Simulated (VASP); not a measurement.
# BAs in VASP: further runs

BAs is run at these levels: r2SCAN, PBE, HSE06; tasks: single point.

Program: VASP 6.6.1. These are calculated values, not measurements. Logs are shortened: lines on timing, memory, paths and dates and some standing lists are left out, and cuts for length are marked.

## Step 1: The cell of the first run

The cell holds a slab with vacuum, 2 atoms: a = 3.366 Å, b = 3.366 Å, c = 24.600 Å, α = 90.00°, β = 90.00°, γ = 120.00°.

## Step 2: Single point, r2SCAN

The input, POSCAR:

```
BAs
1.0
    3.3657076161      0.0000000000      0.0000000000
   -1.6828538081      2.9147882972      0.0000000000
    0.0000000000      0.0000000000     24.6000000000
B As
1 1
Direct
    0.3333333333      0.6666666667      0.3333308582
    0.6666666667      0.3333333333      0.3333358084
```

The input, INCAR.step1:

```
SYSTEM = BAs
ALGO = Normal
DIPOL = 0.5 0.5 0.333
EDIFF = 1E-5
ENCUT = 460
GGA = PE
GGA_COMPAT = .FALSE.
IDIPOL = 3
ISMEAR = 0
LASPH = .TRUE.
LCHARG = .FALSE.
LDIPOL = .TRUE.
LREAL = .FALSE.
LWAVE = .TRUE.
NBANDS = 11
NELM = 120
NELMDL = -8
PREC = Accurate
SIGMA = 0.01
```

The input, INCAR.step2:

```
SYSTEM = BAs
ALGO = Normal
DIPOL = 0.5 0.5 0.333
EDIFF = 1E-6
ENCUT = 460
GGA_COMPAT = .FALSE.
IDIPOL = 3
ISIF = 2
ISMEAR = 0
ISTART = 1
LASPH = .TRUE.
LCHARG = .TRUE.
LDIPOL = .TRUE.
LELF = .TRUE.
LMIXTAU = .TRUE.
LREAL = .FALSE.
LVACPOTAV = .TRUE.
LVHAR = .TRUE.
LWAVE = .FALSE.
METAGGA = R2SCAN
NBANDS = 11
NELM = 120
PREC = Accurate
SIGMA = 0.01
```

The input, KPOINTS:

```
k-points
0
G
  6 6 1
  0 0 0
```

Potentials or basis: VASP PAW PBE potentials, release 64 (B, As).

Command:

```sh
$ cat potpaw_PBE.64/B/POTCAR potpaw_PBE.64/As/POTCAR > POTCAR
$ cp INCAR.step1 INCAR
$ mpirun -np 1 vasp_std > vasp.out
$ cp INCAR.step2 INCAR
$ mpirun -np 1 vasp_std > vasp.out
```

OUTCAR:

```text
SYSTEM = BAs
   EDIFF = 1E-6
   ENCUT = 460
   ISIF = 2
   ISMEAR = 0
   ISTART = 1
   LASPH = .TRUE.
   LREAL = .FALSE.
   METAGGA = R2SCAN
   NELM = 120
   PREC = Accurate

 ion  position               nearest neighbor table
   1  0.333  0.667  0.333-   2 1.94   2 1.94   2 1.94
   2  0.667  0.333  0.333-   1 1.94   1 1.94   1 1.94

  LATTYP: Found a hexagonal cell.
 ALAT       =     3.3657076161
 C/A-ratio  =     7.3090127860

  Lattice vectors:

 A1 = (   3.3657076161,   0.0000000000,   0.0000000000)
 A2 = (  -1.6828538081,   2.9147882972,   0.0000000000)
 A3 = (   0.0000000000,   0.0000000000,  24.6000000000)

Analysis of symmetry for initial positions (statically):
=====================================================================
 Subroutine PRICEL returns:
 Original cell was already a primitive cell.

 Routine SETGRP: Setting up the symmetry group for a
 hexagonal supercell.

 Subroutine GETGRP returns: Found 12 space group operations
 (whereof  6 operations were pure point group operations)
 out of a pool of 24 trial point group operations.

The static configuration has the point symmetry C_3v.
 The point group associated with its full space group is D_3h.

Analysis of symmetry for dynamics (positions and initial velocities):
=====================================================================
 Subroutine PRICEL returns:
 Original cell was already a primitive cell.

 Routine SETGRP: Setting up the symmetry group for a
 hexagonal supercell.

 Subroutine GETGRP returns: Found 12 space group operations
 (whereof  6 operations were pure point group operations)
 out of a pool of 24 trial point group operations.

The dynamic configuration has the point symmetry C_3v.
 The point group associated with its full space group is D_3h.

 Subroutine INISYM returns: Found 12 space group operations
 (whereof  6 operations are pure point group operations),
 and found     1 'primitive' translations

----------------------------------------------------------------------------------------

                                     Primitive cell

  volume of cell :     241.3340

  direct lattice vectors                    reciprocal lattice vectors
     3.365707616  0.000000000  0.000000000     0.297114341  0.171539045  0.000000000
    -1.682853808  2.914788297  0.000000000     0.000000000  0.343078089  0.000000000
     0.000000000  0.000000000 24.600000000     0.000000000  0.000000000  0.040650407

  length of vectors
     3.365707616  3.365707616 24.600000000     0.343078089  0.343078089  0.040650407

  position of ions in fractional coordinates (direct lattice)
     0.333333333  0.666666667  0.333330858
     0.666666667  0.333333333  0.333335808

  ion indices of the primitive-cell ions
   primitive index   ion index
                 1           1
                 2           2

----------------------------------------------------------------------------------------

 KPOINTS: k-points

Automatic generation of k-mesh.
 Grid dimensions read from file:
 generate k-points for:    6    6    1

 Generating k-lattice:

  Cartesian coordinates                     Fractional coordinates (reciprocal lattice)
     0.049519057  0.028589841  0.000000000     0.166666667  0.000000000  0.000000000
     0.000000000  0.057179682  0.000000000     0.000000000  0.166666667  0.000000000
     0.000000000  0.000000000  0.040650407     0.000000000  0.000000000  1.000000000

  Length of vectors
     0.057179682  0.057179682  0.040650407

  Shift w.r.t. Gamma in fractional coordinates (k-lattice)
     0.000000000  0.000000000  0.000000000

 Subroutine IBZKPT returns following result:
 ===========================================

 Found      7 irreducible k-points:

 Following reciprocal coordinates:
            Coordinates               Weight
  0.000000  0.000000  0.000000      1.000000
  0.166667  0.000000  0.000000      6.000000
  0.333333  0.000000  0.000000      6.000000
  0.500000  0.000000  0.000000      3.000000
  0.166667  0.166667  0.000000      6.000000
  0.333333  0.166667  0.000000     12.000000
  0.333333  0.333333  0.000000      2.000000
   k-points           NKPTS =      7   k-points in BZ     NKDIM =      7   number of bands    NBANDS=     11
   number of dos      NEDOS =    301   number of ions     NIONS =      2
   total plane-waves  NPLWV = 103680
   dimension x,y,z NGX =    24 NGY =   24 NGZ =  180
   dimension x,y,z NGXF=    48 NGYF=   48 NGZF=  360
   ions per type =               1   1
   NGX,Y,Z   is equivalent  to a cutoff of  11.85, 11.85, 12.16 a.u.
   NGXF,Y,Z  is equivalent  to a cutoff of  23.71, 23.71, 24.33 a.u.
 SYSTEM =  BAs
   PREC   = accura    normal or accurate (medium, high low for compatibility)
   ISTART =      1    job   : 0-new  1-cont  2-samecut
   ICHARG =      0    charge: 1-file 2-atom 10-const
   ISPIN  =      1    spin polarized calculation?
   LNONCOLLINEAR =      F non collinear calculations
   LSORBIT =      F    spin-orbit coupling
   LASPH  =      T    aspherical Exc in radial PAW
   ENCUT  =  460.0 eV  33.81 Ry    5.81 a.u.   5.89  5.89 43.02*2*pi/ulx,y,z
   NELM   =    120;   NELMIN=  2; NELMDL=  0     # of ELM steps
   EDIFF  = 0.1E-05   stopping-criterion for ELM
   LREAL  =      F    real-space projection
   EDIFFG = 0.1E-04   stopping-criterion for IOM
   NSW    =      0    number of steps for IOM
   IBRION =     -1    ionic relax: 0-MD 1-quasi-New 2-CG
   NFREE  =      0    steps in history (QN), initial steepest desc. (CG)
   ISIF   =      2    stress and relaxation
   ISYM   =      2    0-nonsym 1-usesym 2-fastsym
   POTIM  = 0.5000    time-step for ionic-motion
   TEBEG  =    0.0;   TEEND  =   0.0 temperature during run
   PSTRESS=    0.0 pullay stress
   NELECT =       8.0000    total number of electrons
   NUPDOWN=      -1.0000    fix difference up-down
   EMIN   =  10.00;   EMAX   =-10.00  energy-range for DOS
   EFERMI =   0.00;   METHOD = LEGACY
   ISMEAR =     0;   SIGMA  =   0.01  broadening in eV -4-tet -1-fermi 0-gaus
   EFERMI_NEDOS =   21; number of points for ismear=-14 and -15
   IALGO  =     38    algorithm
   IMIX   =      4    mixing-type and parameters
     AMIX     =   0.40;   BMIX     =  1.00
     AMIX_MAG =   1.60;   BMIX_MAG =  1.00
  volume/ion in A,a.u.               =     120.67       814.30
  Fermi-wavevector in a.u.,A,eV,Ry     =   0.525895  0.993797  3.762896  0.276565
  Thomas-Fermi vector in A             =   1.546334
   LORBIT       =      0    0 simple, 1 ext, 2 COOP (PROOUT), +10 PAW based schemes
   METAGGA = R2SCAN    functional components
   LHFCALC =     F    Hartree Fock is set to
   AEXX    =    0.0000 exact exchange contribution
   IVDW    =     0    specifies the selected vdW correction
   LEPSILON=     F    determine dielectric tensor
   LRPA    =     F    only Hartree local field effects (RPA)
 non-spin polarized calculation
 Gauss-broadening in eV      SIGMA  =   0.01
  energy-cutoff  :      460.00
  volume of cell :      241.33
 maximum number of plane-waves:      5440
 NGX is ok and might be reduce to    24
   NGX = 11   NGY = 11   NGZ = 87

 number of electron       8.0000000 magnetization

 dipolmoment           0.000000      0.000000     -0.000702 electrons x Angstroem

 Free energy of the ion-electron system (eV)
  ---------------------------------------------------
  ext. energy  EPLUGINS =         0.00000000
  ---------------------------------------------------
  free energy    TOTEN  =       -21.40242665 eV

  energy without entropy =      -21.40242665  energy(sigma->0) =      -21.40242665

 E-fermi :  -3.8309     XC(G=0):  -1.7234

 val. band max:       -3.8753713772   @ k =   0.3333   0.3333   0.0000
 cond. band min:      -2.9022272486   @ k =   0.3333   0.3333   0.0000
 fundamental gap:      0.9731441286
 Fermi energy:        -3.8308956919

 k-point     1 :       0.0000    0.0000    0.0000
  band No.  band energies     occupation
      1     -18.4331      2.00000
      2      -8.0405      2.00000
      3      -5.4444      2.00000
      4      -5.4444      2.00000
      5       0.1922      0.00000
      6       0.6269      0.00000
      7       1.2280      0.00000
      8       1.3005      0.00000
      9       1.3005      0.00000
     10       1.3245      0.00000
     11       1.9965      0.00000

 k-point     2 :       0.1667    0.0000    0.0000
  band No.  band energies     occupation
      1     -18.0221      2.00000
      2      -7.5765      2.00000
      3      -7.5636      2.00000
      4      -6.1944      2.00000
      5       0.2162      0.00000
      6       0.7648      0.00000
      7       1.7079      0.00000
      8       1.8122      0.00000
      9       2.4542      0.00000
     10       2.6392      0.00000
     11       2.9237      0.00000

 k-point     3 :       0.3333    0.0000    0.0000
  band No.  band energies     occupation
      1     -16.8695      2.00000
      2     -10.7704      2.00000
      3      -7.2456      2.00000
      4      -6.2598      2.00000
      5      -0.6540      0.00000
      6      -0.1958      0.00000
      7       2.1957      0.00000
      8       3.1795      0.00000
      9       3.2857      0.00000
     10       3.9425      0.00000
     11       4.1187      0.00000

 k-point     4 :       0.5000    0.0000    0.0000
  band No.  band energies     occupation
      1     -15.8047      2.00000
      2     -12.5980      2.00000
      3      -7.6568      2.00000
      4      -4.9520      2.00000
      5      -2.2071      0.00000
      6      -0.9993      0.00000
      7       4.2379      0.00000
      8       4.8586      0.00000
      9       5.3142      0.00000
     10       5.6579      0.00000
     11       5.7274      0.00000

 k-point     5 :       0.1667    0.1667    0.0000
  band No.  band energies     occupation
      1     -17.2325      2.00000
      2      -9.6255      2.00000
      3      -7.7092      2.00000
      4      -6.6772      2.00000
      5       0.7774      0.00000
      6       1.2247      0.00000
      7       1.7424      0.00000
      8       2.6674      0.00000
      9       2.6827      0.00000
     10       2.8072      0.00000
     11       3.4459      0.00000

 k-point     6 :       0.3333    0.1667    0.0000
  band No.  band energies     occupation
      1     -15.9281      2.00000
      2     -11.9312      2.00000
      3      -8.8671      2.00000
      4      -5.1006      2.00000
      5      -1.7124      0.00000
      6       1.1156      0.00000
      7       3.5896      0.00000
      8       4.0419      0.00000
      9       4.7498      0.00000
     10       4.9087      0.00000
     11       5.2509      0.00000

 k-point     7 :       0.3333    0.3333    0.0000
  band No.  band energies     occupation
      1     -15.2393      2.00000
      2     -12.2998      2.00000
      3     -10.1766      2.00000
      4      -3.8754      2.00000
      5      -2.9022      0.00000
      6       2.9994      0.00000
      7       3.3521      0.00000
      8       5.2444      0.00000
      9       6.0022      0.00000
     10       6.4682      0.00000
     11       6.7938      0.00000

------------------------ aborting loop because EDIFF is reached ----------------------------------------

 vacuum level on the upper side and lower side of the slab       (xc-potential included)        -0.056        -0.047

  FORCE on cell =-STRESS in cart. coord.  units (eV):
  Direction    XX          YY          ZZ          XY          YZ          ZX
  --------------------------------------------------------------------------------------
  -------------------------------------------------------------------------------------
  Total        0.1332457      0.1332457     -0.0083436     -0.0000000      0.0000000      0.0000000
  in kB        0.8845963      0.8845963     -0.0553919     -0.0000000      0.0000000      0.0000000
  external PRESSURE =       0.5712669 kB  Pullay stress =       0.0000000 kB

 VOLUME and BASIS-vectors are now :
 -----------------------------------------------------------------------------
  energy-cutoff  :      460.00
  volume of cell :      241.33
      direct lattice vectors                 reciprocal lattice vectors
     3.365707616  0.000000000  0.000000000     0.297114341  0.171539045  0.000000000
    -1.682853808  2.914788297  0.000000000     0.000000000  0.343078089  0.000000000
     0.000000000  0.000000000 24.600000000     0.000000000  0.000000000  0.040650407

 POSITION                                       TOTAL-FORCE (eV/Angst)
 -----------------------------------------------------------------------------------
     -0.00000      1.94319      8.19994        -0.000000      0.000000      0.000000
      1.68285      0.97160      8.20006         0.000000     -0.000000     -0.000000
 -----------------------------------------------------------------------------------
    total drift:                                0.000000     -0.000000     -0.066665

  FREE ENERGIE OF THE ION-ELECTRON SYSTEM (eV)
  ---------------------------------------------------
  free  energy   TOTEN  =       -21.4024266521 eV

  energy  without entropy=      -21.4024266521  energy(sigma->0) =      -21.40242665

 vacuum level on the upper side and lower side of the slab         1.198         1.211
```

Wall time 2.6 min (1 thread of Intel Xeon 8481C, shared host); peak memory 0.34 GiB.

What came out:

```yaml
Free_energy: -21.4024 eV
Band_gap_on_the_k_mesh: 0.97 eV
Ionisation_potential_of_the_upper_face: 5.07 eV
```

Caveat: the PAW data sets were made with another functional, which shifts forces and pressure a little.

## Step 3: Single point, PBE, non-collinear spin, zero start, spin-orbit coupling

The input, INCAR:

```
SYSTEM = BAs
PREC = Accurate ; ENCUT = 420
EDIFF = 1E-6 ; ISMEAR = -1
SIGMA = 0.02 ; LREAL = .FALSE.
LASPH = .TRUE. ; NELM = 200
ALGO = Normal ; ISIF = 2
LWAVE = .FALSE. ; LCHARG = .FALSE.
LNONCOLLINEAR = .TRUE. ; MAGMOM = 0 0 0 0 0 0
LORBIT = 11 ; LSORBIT = .TRUE.
GGA_COMPAT = .FALSE. ; LORBMOM = .TRUE.
LDIPOL = .TRUE. ; IDIPOL = 3
DIPOL = 0.5 0.5 0.333 ; GGA = PE
NBANDS = 20 ; NELMDL = -8
```

The input, KPOINTS:

```
regular mesh
0
G
  6 6 1
  0 0 0
```

POSCAR is that of step 2.

Potentials or basis: VASP PAW PBE potentials, release 64 (B, As).

Command:

```sh
$ cat potpaw_PBE.64/B/POTCAR potpaw_PBE.64/As/POTCAR > POTCAR
$ mpirun -np 1 vasp_ncl > vasp.out
```

Wall time 3.2 min (1 thread of Intel Xeon (Emerald Rapids), shared host); peak memory 0.71 GiB.

The run converged. Its results:

```yaml
Free_energy: -10.6341 eV
Net_moment: 0.00 μB per cell
Valence_electrons_inside_the_program's_atomic_spheres: B 1.85; As 2.96
```

Moments on the atoms (μB; x, y, z):
```
B   0.00 0.00 0.00
As  0.00 0.00 0.00
```

## Step 4: Single point, HSE06

POSCAR is that of step 3.

The input, INCAR.step1:

```
SYSTEM = BAs
  ALGO = Normal
  DIPOL = 0.5 0.5 0.333
  EDIFF = 1E-5
  ENCUT = 420
  GGA = PE
  GGA_COMPAT = .False.
  IDIPOL = 3
  ISIF = 2
  ISMEAR = 0
  LASPH = .True.
  LCHARG = .False.
  LDIPOL = .True.
  LREAL = .False.
  LWAVE = .True.
  NBANDS = 11
  NELM = 120
  NELMDL = -8
  PREC = Accurate
  SIGMA = 0.01
```

The input, INCAR.step2:

```
SYSTEM = BAs
  ALGO = Normal
  DIPOL = 0.5 0.5 0.333
  EDIFF = 1E-6
  ENCUT = 420
  GGA = PE
  GGA_COMPAT = .False.
  HFSCREEN = 0.2079
  IDIPOL = 3
  ISIF = 2
  ISMEAR = 0
  ISTART = 1
  LASPH = .True.
  LCHARG = .False.
  LDIPOL = .True.
  LHFCALC = .True.
  LREAL = .False.
  LWAVE = .False.
  NBANDS = 11
  NELM = 120
  PREC = Accurate
  PRECFOCK = Normal
  SIGMA = 0.01
```

The input, KPOINTS:

```
k-points
0
Gamma
  6 6 1
  0 0 0
```

Command:

```sh
$ cat potpaw_PBE.64/B/POTCAR potpaw_PBE.64/As/POTCAR > POTCAR
$ cp INCAR.step1 INCAR
$ mpirun -np 1 vasp_std > vasp.out
$ cp INCAR.step2 INCAR
$ mpirun -np 1 vasp_std > vasp.out
```

Run time: 6 min. Hardware: 1 thread of Intel Xeon 8481C, shared host; peak memory 0.41 GiB.

Results (log left out):

```
Free energy            : -12.3616 eV
Band gap on the k mesh : 1.16 eV
```

Levels at points of the mesh, in eV from the valence-band top:
```tsv
k point	band 2	band 3	band 4	band 5	band 6	band 7
(0.00, 0.00, 0.00)	-4.56	-1.90	-1.90	4.08	4.90	5.05
(0.50, 0.00, 0.00)	-9.35	-4.16	-1.19	1.91	3.22	8.09
```

Caveat: the PAW data sets were made with another functional, which shifts forces and pressure a little.

## Step 5: The runs side by side

```csv
level,spin,cutoff (eV),smearing,grid for exact exchange (PRECFOCK),share of exact exchange,screening parameter,gap on the mesh (eV)
r2SCAN,off,460,gaussian 0.01 eV,-,-,-,0.97
PBE,"non-collinear, zero start, SOC",420,fermi-dirac 0.02 eV,-,-,-,-
HSE06,off,420,gaussian 0.01 eV,Normal,0.25,0.2079 1/Å,1.16
```

Alike in all rows: task single point; potentials or basis VASP PAW PBE potentials, release 64 (B, As); cell as given; k mesh 6 × 6 × 1.

Caveats: the PAW data sets were made with another functional, which shifts forces and pressure a little (at least some runs).

Absolute energies hang on the potentials; compare differences alone.
